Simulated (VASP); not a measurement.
# NbAl4Ga2 (R-3m) in VASP: single point with PBE

Aim: the single point of NbAl4Ga2 with PBE.

Everything below comes from runs of VASP 6.6.1. Logs are shortened: lines on timing, memory, paths and dates and some standing lists are left out, and cuts for length are marked.

### 1 The cell of the first run

Symmetry: R-3m, No. 166, trigonal system. The conventional cell has a = 7.976 Å, b = 7.976 Å, c = 9.822 Å, α = 90.00°, β = 90.00°, γ = 120.00°. Al (site symmetry 2/m) has 2 Ga at 2.49 Å and 2 Nb at 2.83 Å within 3.3 Å. Within 3.1 Å of Al (site symmetry -3m) lie 2 Ga at 2.33 Å. Nb (site symmetry -3m) has 2 Ga at 2.58 Å and 6 Al at 2.83 Å within 3.4 Å. Within 3.1 Å of Ga (site symmetry 3m) lie 4 Al at 2.33 to 2.49 Å and 1 Nb at 2.58 Å.

The cell was generated, and may not be a known phase.

### 2 Single point, PBE

The input, INCAR:

```
SYSTEM = NbAl4Ga2
PREC     = Accurate       ! precision mode
ENCUT    = 500            ! plane-wave cutoff, eV
EDIFF    = 1E-6           ! SCF threshold, eV
ISMEAR   = 0              ! smearing method
SIGMA    = 0.2            ! smearing width, eV
LREAL    = .FALSE.        ! projectors in reciprocal space
LASPH    = .TRUE.         ! aspherical terms in the spheres
NELM     = 120            ! most SCF steps
ALGO     = Normal         ! electronic algorithm
ISIF     = 2              ! what is computed and relaxed
LWAVE    = .FALSE.        ! write WAVECAR
LCHARG   = .FALSE.        ! write CHGCAR
GGA      = PE             ! functional
NBANDS   = 34             ! bands
GGA_COMPAT= .FALSE.
```

The input, KPOINTS:

```
regular mesh
0
G
  3 3 3
  0 0 0
```

The input, POSCAR:

```
NbAl4Ga2
1.0
    3.9878952777      2.3024124121      3.2740969901
   -3.9878952777      2.3024124121      3.2740969901
    0.0000000000     -4.6048248241      3.2740969901
Al Nb Ga
4 1 2
Direct
    0.5000000000      0.5000000000      0.0000000000
    0.0000000000      0.5000000000      0.5000000000
    0.5000000000      0.0000000000      0.5000000000
    0.0000000000      0.0000000000      0.0000000000
    0.5000000000      0.5000000000      0.5000000000
    0.2373483679      0.2373483679      0.2373483679
    0.7626516321      0.7626516321      0.7626516321
```

Potentials or basis: VASP PAW PBE potentials, release 64 (Al, Nb_sv, Ga_d).

Started as:

```
$ cat potpaw_PBE.64/Al/POTCAR potpaw_PBE.64/Nb_sv/POTCAR potpaw_PBE.64/Ga_d/POTCAR > POTCAR
$ mpirun -np 1 vasp_std > vasp.out
```

OUTCAR:

```text
SYSTEM = NbAl4Ga2
   PREC = Accurate
   ENCUT = 500
   EDIFF = 1E-6
   ISMEAR = 0
   LREAL = .FALSE.
   LASPH = .TRUE.
   NELM = 120
   ISIF = 2
   GGA = PE

 ion  position               nearest neighbor table
   1  0.500  0.500  0.000-   6 2.49   7 2.49   5 2.83   5 2.83
   2  0.000  0.500  0.500-   6 2.49   7 2.49   5 2.83   5 2.83
   3  0.500  0.000  0.500-   6 2.49   7 2.49   5 2.83   5 2.83
   4  0.000  0.000  0.000-   6 2.33   7 2.33
   5  0.500  0.500  0.500-   6 2.58   7 2.58   1 2.83   1 2.83   3 2.83   2 2.83   3 2.83   2 2.83

   6  0.237  0.237  0.237-   4 2.33   3 2.49   2 2.49   1 2.49   5 2.58
   7  0.763  0.763  0.763-   4 2.33   3 2.49   2 2.49   1 2.49   5 2.58

  LATTYP: Found a trigonal (rhomboedric) cell.
 ALAT       =     5.6501436054
 COS(alpha) =     0.0036807674

  Lattice vectors:

 A1 = (   3.9878952777,   2.3024124121,   3.2740969901)
 A2 = (  -3.9878952777,   2.3024124121,   3.2740969901)
 A3 = (   0.0000000000,  -4.6048248241,   3.2740969901)

Analysis of symmetry for initial positions (statically):
=====================================================================
 Subroutine PRICEL returns:
 Original cell was already a primitive cell.

 Routine SETGRP: Setting up the symmetry group for a
 trigonal (rhombohedral) supercell.

 Subroutine GETGRP returns: Found 12 space group operations
 (whereof 12 operations were pure point group operations)
 out of a pool of 12 trial point group operations.

The static configuration has the point symmetry D_3d.

Analysis of symmetry for dynamics (positions and initial velocities):
=====================================================================
 Subroutine PRICEL returns:
 Original cell was already a primitive cell.

 Routine SETGRP: Setting up the symmetry group for a
 trigonal (rhombohedral) supercell.

 Subroutine GETGRP returns: Found 12 space group operations
 (whereof 12 operations were pure point group operations)
 out of a pool of 12 trial point group operations.

The dynamic configuration has the point symmetry D_3d.

 Subroutine INISYM returns: Found 12 space group operations
 (whereof 12 operations are pure point group operations),
 and found     1 'primitive' translations

----------------------------------------------------------------------------------------

                                     Primitive cell

  volume of cell :     180.3722

  direct lattice vectors                    reciprocal lattice vectors
     3.987895278  2.302412412  3.274096990     0.125379421  0.072387842  0.101809242
    -3.987895278  2.302412412  3.274096990    -0.125379421  0.072387842  0.101809242
     0.000000000 -4.604824824  3.274096990     0.000000000 -0.144775685  0.101809242

  length of vectors
     5.650143605  5.650143605  5.650143605     0.176989041  0.176989041  0.176989041

  position of ions in fractional coordinates (direct lattice)
     0.500000000  0.500000000  0.000000000
     0.000000000  0.500000000  0.500000000
     0.500000000  0.000000000  0.500000000
     0.000000000  0.000000000  0.000000000
     0.500000000  0.500000000  0.500000000
     0.237348368  0.237348368  0.237348368
     0.762651632  0.762651632  0.762651632

  ion indices of the primitive-cell ions
   primitive index   ion index
                 1           1
                 2           2
                 3           3
                 4           4
                 5           5
                 6           6
                 7           7

----------------------------------------------------------------------------------------

 KPOINTS: regular mesh

Automatic generation of k-mesh.
 Grid dimensions read from file:
 generate k-points for:    3    3    3

 Generating k-lattice:

  Cartesian coordinates                     Fractional coordinates (reciprocal lattice)
     0.041793140  0.024129281  0.033936414     0.333333333 -0.000000000  0.000000000
    -0.041793140  0.024129281  0.033936414    -0.000000000  0.333333333  0.000000000
     0.000000000 -0.048258562  0.033936414    -0.000000000 -0.000000000  0.333333333

  Length of vectors
     0.058996347  0.058996347  0.058996347

  Shift w.r.t. Gamma in fractional coordinates (k-lattice)
     0.000000000  0.000000000  0.000000000

 Subroutine IBZKPT returns following result:
 ===========================================

 Found      6 irreducible k-points:

 Following reciprocal coordinates:
            Coordinates               Weight
  0.000000  0.000000  0.000000      1.000000
  0.333333  0.000000  0.000000      6.000000
  0.333333  0.333333  0.000000      6.000000
 -0.333333  0.333333  0.000000      6.000000
  0.333333  0.333333  0.333333      2.000000
 -0.333333  0.333333  0.333333      6.000000
   k-points           NKPTS =      6   k-points in BZ     NKDIM =      6   number of bands    NBANDS=     34
   number of dos      NEDOS =    301   number of ions     NIONS =      7
   total plane-waves  NPLWV =  74088
   dimension x,y,z NGX =    42 NGY =   42 NGZ =   42
   dimension x,y,z NGXF=    84 NGYF=   84 NGZF=   84
   ions per type =               4   1   2
   NGX,Y,Z   is equivalent  to a cutoff of  12.36, 12.36, 12.36 a.u.
   NGXF,Y,Z  is equivalent  to a cutoff of  24.72, 24.72, 24.72 a.u.
 SYSTEM =  NbAl4Ga2
   PREC   = accura    normal or accurate (medium, high low for compatibility)
   ISTART =      0    job   : 0-new  1-cont  2-samecut
   ICHARG =      2    charge: 1-file 2-atom 10-const
   ISPIN  =      1    spin polarized calculation?
   LNONCOLLINEAR =      F non collinear calculations
   LSORBIT =      F    spin-orbit coupling
   LASPH  =      T    aspherical Exc in radial PAW
   ENCUT  =  500.0 eV  36.75 Ry    6.06 a.u.  10.30 10.30 10.30*2*pi/ulx,y,z
   NELM   =    120;   NELMIN=  2; NELMDL= -5     # of ELM steps
   EDIFF  = 0.1E-05   stopping-criterion for ELM
   LREAL  =      F    real-space projection
   EDIFFG = 0.1E-04   stopping-criterion for IOM
   NSW    =      0    number of steps for IOM
   IBRION =     -1    ionic relax: 0-MD 1-quasi-New 2-CG
   NFREE  =      0    steps in history (QN), initial steepest desc. (CG)
   ISIF   =      2    stress and relaxation
   ISYM   =      2    0-nonsym 1-usesym 2-fastsym
   POTIM  = 0.5000    time-step for ionic-motion
   TEBEG  =    0.0;   TEEND  =   0.0 temperature during run
   PSTRESS=    0.0 pullay stress
   NELECT =      51.0000    total number of electrons
   NUPDOWN=      -1.0000    fix difference up-down
   EMIN   =  10.00;   EMAX   =-10.00  energy-range for DOS
   EFERMI =   0.00;   METHOD = LEGACY
   ISMEAR =     0;   SIGMA  =   0.20  broadening in eV -4-tet -1-fermi 0-gaus
   EFERMI_NEDOS =   21; number of points for ismear=-14 and -15
   IALGO  =     38    algorithm
   IMIX   =      4    mixing-type and parameters
     AMIX     =   0.40;   BMIX     =  1.00
     AMIX_MAG =   1.60;   BMIX_MAG =  1.00
  volume/ion in A,a.u.               =      25.77       173.89
  Fermi-wavevector in a.u.,A,eV,Ry     =   1.074505  2.030520 15.708749  1.154560
  Thomas-Fermi vector in A             =   2.210335
   LORBIT       =      0    0 simple, 1 ext, 2 COOP (PROOUT), +10 PAW based schemes
   GGA     = PE    functional components
   LHFCALC =     F    Hartree Fock is set to
   AEXX    =    0.0000 exact exchange contribution
   IVDW    =     0    specifies the selected vdW correction
   LEPSILON=     F    determine dielectric tensor
   LRPA    =     F    only Hartree local field effects (RPA)
 non-spin polarized calculation
 Gauss-broadening in eV      SIGMA  =   0.20
  energy-cutoff  :      500.00
  volume of cell :      180.37
 maximum number of plane-waves:      4589
 NGX is ok and might be reduce to    42

 number of electron      51.0000023 magnetization

 Free energy of the ion-electron system (eV)
  ---------------------------------------------------
  ext. energy  EPLUGINS =         0.00000000
  ---------------------------------------------------
  free energy    TOTEN  =       -27.08943988 eV

  energy without entropy =      -27.02591476  energy(sigma->0) =      -27.05767732

 E-fermi :   3.8399     XC(G=0):  -8.8675

 val. band max:        3.7180070335   @ k =   0.3333   0.3333   0.0000
 cond. band min:       3.8415013522   @ k =  -0.3333   0.3333   0.0000
 fundamental gap:      0.1234943187
 Fermi energy:         3.8399374182

 k-point     1 :       0.0000    0.0000    0.0000
  band No.  band energies     occupation
      1     -50.8118      2.00000
      2     -27.0405      2.00000
      3     -26.8365      2.00000
      4     -26.8365      2.00000
      5     -11.0087      2.00000
      6     -10.9748      2.00000
[... 26 lines left out ...]
     33       6.3536      0.00000
     34       7.7468      0.00000

 k-point     2 :       0.3333    0.0000    0.0000
  band No.  band energies     occupation
      1     -50.8118      2.00000
      2     -27.0408      2.00000
      3     -26.8370      2.00000
      4     -26.8365      2.00000
      5     -11.0006      2.00000
      6     -10.9742      2.00000
[... 26 lines left out ...]
     33       6.3439      0.00000
     34       7.0652      0.00000

 k-point     3 :       0.3333    0.3333    0.0000
  band No.  band energies     occupation
      1     -50.8118      2.00000
      2     -27.0411      2.00000
      3     -26.8373      2.00000
      4     -26.8367      2.00000
      5     -11.0006      2.00000
      6     -10.9742      2.00000
[... 26 lines left out ...]
     33       6.8137      0.00000
     34       7.1002      0.00000

 k-point     4 :      -0.3333    0.3333    0.0000
  band No.  band energies     occupation
      1     -50.8118      2.00000
      2     -27.0411      2.00000
      3     -26.8373      2.00000
      4     -26.8367      2.00000
      5     -11.0089      2.00000
      6     -10.9742      2.00000
[... 26 lines left out ...]
     33       6.5381      0.00000
     34       6.7677      0.00000

 k-point     5 :       0.3333    0.3333    0.3333
  band No.  band energies     occupation
      1     -50.8117      2.00000
      2     -27.0414      2.00000
      3     -26.8373      2.00000
      4     -26.8373      2.00000
      5     -11.0089      2.00000
      6     -10.9732      2.00000
[... 26 lines left out ...]
     33       7.3356      0.00000
     34       7.5556      0.00000

 k-point     6 :      -0.3333    0.3333    0.3333
  band No.  band energies     occupation
      1     -50.8117      2.00000
      2     -27.0414      2.00000
      3     -26.8373      2.00000
      4     -26.8373      2.00000
      5     -11.0007      2.00000
      6     -10.9741      2.00000
[... 26 lines left out ...]
     33       7.1719      0.00000
     34       7.4189      0.00000

------------------------ aborting loop because EDIFF is reached ----------------------------------------

  FORCE on cell =-STRESS in cart. coord.  units (eV):
  Direction    XX          YY          ZZ          XY          YZ          ZX
  --------------------------------------------------------------------------------------
  -------------------------------------------------------------------------------------
  Total        0.1086631      0.1086631     -0.1333628      0.0000000     -0.0000000     -0.0000000
  in kB        0.9652125      0.9652125     -1.1846106      0.0000000     -0.0000000     -0.0000000
  external PRESSURE =       0.2486048 kB  Pullay stress =       0.0000000 kB

 VOLUME and BASIS-vectors are now :
 -----------------------------------------------------------------------------
  energy-cutoff  :      500.00
  volume of cell :      180.37
      direct lattice vectors                 reciprocal lattice vectors
     3.987895278  2.302412412  3.274096990     0.125379421  0.072387842  0.101809242
    -3.987895278  2.302412412  3.274096990    -0.125379421  0.072387842  0.101809242
     0.000000000 -4.604824824  3.274096990     0.000000000 -0.144775685  0.101809242

 POSITION                                       TOTAL-FORCE (eV/Angst)
 -----------------------------------------------------------------------------------
      0.00000      2.30241      3.27410        -0.000000     -0.000000     -0.000000
     -1.99395     -1.15121      3.27410         0.000000     -0.000000      0.000000
      1.99395     -1.15121      3.27410         0.000000     -0.000000      0.000000
      0.00000      0.00000      0.00000        -0.000000     -0.000000     -0.000000
      0.00000      0.00000      4.91115         0.000000      0.000000     -0.000000
      0.00000      0.00000      2.33130        -0.000000      0.000000      0.031401
      0.00000      0.00000      7.49099        -0.000000     -0.000000     -0.031401
 -----------------------------------------------------------------------------------
    total drift:                                0.000000      0.000000     -0.000000

  FREE ENERGIE OF THE ION-ELECTRON SYSTEM (eV)
  ---------------------------------------------------
  free  energy   TOTEN  =       -27.0894398773 eV

  energy  without entropy=      -27.0259147600  energy(sigma->0) =      -27.05767732
```

Run time: 46 s. Hardware: 1 thread of Intel Xeon 8481C, shared host; peak memory 0.26 GiB.

What came out:

| Quantity | Value |
| --- | --- |
| Free energy | -27.0894 eV |
| Pressure | 0.0 GPa |
| Largest force | 0.031 eV/Å |
| Band gap on the k mesh | zero (an odd number of electrons rules out a gap without spin polarisation) |

Forces on the atoms (eV/Å):
```
Al   0.000  0.000  0.000
Al   0.000  0.000  0.000
Al   0.000  0.000  0.000
Al   0.000  0.000  0.000
Nb   0.000  0.000  0.000
Ga   0.000  0.000  0.031
Ga   0.000  0.000 -0.031
```

Levels at points of the mesh, in eV from the Fermi level:
```tsv
k point	band 23	band 24	band 25	band 26	band 27	band 28
(0.00, 0.00, 0.00)	-1.15	-0.82	-0.82	0.10	0.10	1.25
```

Caveat: the k points lie up to 0.37 Å⁻¹ apart, too coarse for converged energies and pressures of a metal.

The gap in the log of VASP goes by the Fermi energy; the results here count the filled bands.